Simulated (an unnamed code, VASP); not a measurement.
**One calculation of SiNi, two programs**

```
Si Ni
1.0
     5.08783    0.00000    0.00000
     0.00000    3.35777    0.00000
     0.00000    0.00000    5.52783
Si Ni
4 4
Direct
  0.32143 0.75000 0.08656
  0.17857 0.25000 0.58656
  0.82143 0.75000 0.41344
  0.67857 0.25000 0.91344
  0.00930 0.25000 0.18739
  0.49070 0.75000 0.68739
  0.50930 0.25000 0.31261
  0.99070 0.75000 0.81261
```

Alike in both runs: functional PBEsol; k mesh 8 × 10 × 6; occupations gaussian, width 0.1 eV; no spin polarisation.

The unnamed code relaxed the structure, and its values are those at the end. VASP's run is a single point on that final structure, the one shown.

|  | VASP | unnamed code |
| --- | --- | --- |
| version | VASP 6.6.1 | unnamed code |
| potentials or method | VASP PAW PBE potentials, release 64 (Si, Ni) | scalar-relativistic, plane waves, PAW |
| plane-wave cutoff (eV) | 520 | 420 |
| valence electrons in the cell | 56 | 88 |

|  | VASP | unnamed code | unnamed code less VASP |
| --- | --- | --- | --- |
| gap on the k mesh at the Fermi level (eV) | none | none | - |
| pressure (GPa) | 0.2 | 0.0 | -0.19 |
| rms of the force components (eV/Å) | 0.007 | 0.002 | -0.0051 |

VASP's potentials were made for PBE, not for PBEsol. A gap of «none» marks a metal or a gap that the smearing closes. VASP's potentials hold 56 valence electrons a cell and the unnamed code's 88, so a difference there can come from the potentials and not from the codes.

Cost of the runs:

|  | unnamed code | VASP |
| --- | --- | --- |
| wall time | 55 s | not given |
| run on | 4 threads | 1 core |
| processor | Intel Xeon Platinum 8259CL (Skylake/Cascade Lake) | Intel Xeon Platinum 8488C (Sapphire Rapids) |
| launch command | `dft run input.yaml --threads 4 --pin off --max-ram 10240MiB --backend cpu --events-out ev --progress --plain --runs-dir out` | `mpirun -np 1 vasp_std > vasp.out` |

Each run was timed once on a host shared with other jobs, which can slow it. The unnamed code's time covers its whole relaxation, of 6 steps. The unnamed code was a development build. These times show the scale of the cost.
